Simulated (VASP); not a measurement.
Wanted: the native input for a VASP 6.6.1 run.

* Task: single point
* Functional: PBE
* Dispersion: D3(BJ)
* Potentials or basis: VASP PAW PBE potentials, release 64 (Zr_sv, S)
* Cutoff: 400 eV
* k mesh: 9 × 9 × 1
* Occupations: gaussian, width 0.02 eV
* Spin: no spin polarisation
* Dipole correction: yes
* Further INCAR settings: ALGO = Normal; EDIFF = 1e-06; NBANDS = 19; NELMDL = -8

The structure of ZrS2 lies in POSCAR:

```
ZrS2
1.0
    3.9044036943      0.0000000000      0.0000000000
   -1.9522018471      3.3813127859      0.0000000000
    0.0000000000      0.0000000000     32.0000000000
Zr S
1 2
Direct
    0.0000000000      0.0000000000      0.5000000000
    0.3333333333      0.6666666667      0.5416491606
    0.6666666667      0.3333333333      0.4583508394
```

This cell differs from its parent crystal: biaxial strain +0.070, then relaxed in part.

The input as run:

INCAR

```
SYSTEM = ZrS2
PREC = Accurate
ENCUT = 400
EDIFF = 1E-6
ISMEAR = 0
SIGMA = 0.02
LREAL = .False.
LASPH = .True.
NELM = 120
ALGO = Normal
ISIF = 2
LWAVE = .False.
LCHARG = .False.
LDIPOL = .True.
IDIPOL = 3
DIPOL = 0.5 0.5 0.500
GGA = PE
IVDW = 12
NBANDS = 19
GGA_COMPAT = .False.
NELMDL = -8
```

KPOINTS

```
Automatic mesh
0
Gamma
  9 9 1
  0 0 0
```

Potentials or basis: VASP PAW PBE potentials, release 64 (Zr_sv, S).

The run is started by

```sh
$ cat potpaw_PBE.64/Zr_sv/POTCAR potpaw_PBE.64/S/POTCAR > POTCAR
$ mpirun -np 1 vasp_std > vasp.out
```

It gave:

- Largest force: 0.009 eV/Å
- Band gap on the k mesh: 1.63 eV (least direct gap 1.72 eV)
- Dispersion energy per atom: -0.217 eV

Caveat: the cell differs from its parent crystal (biaxial strain +0.070, then relaxed in part).

It took 89 s on 1 thread of AMD EPYC 9R45 96-Core Processor (Zen 5), with other jobs on the host, peak memory 0.41 GiB.
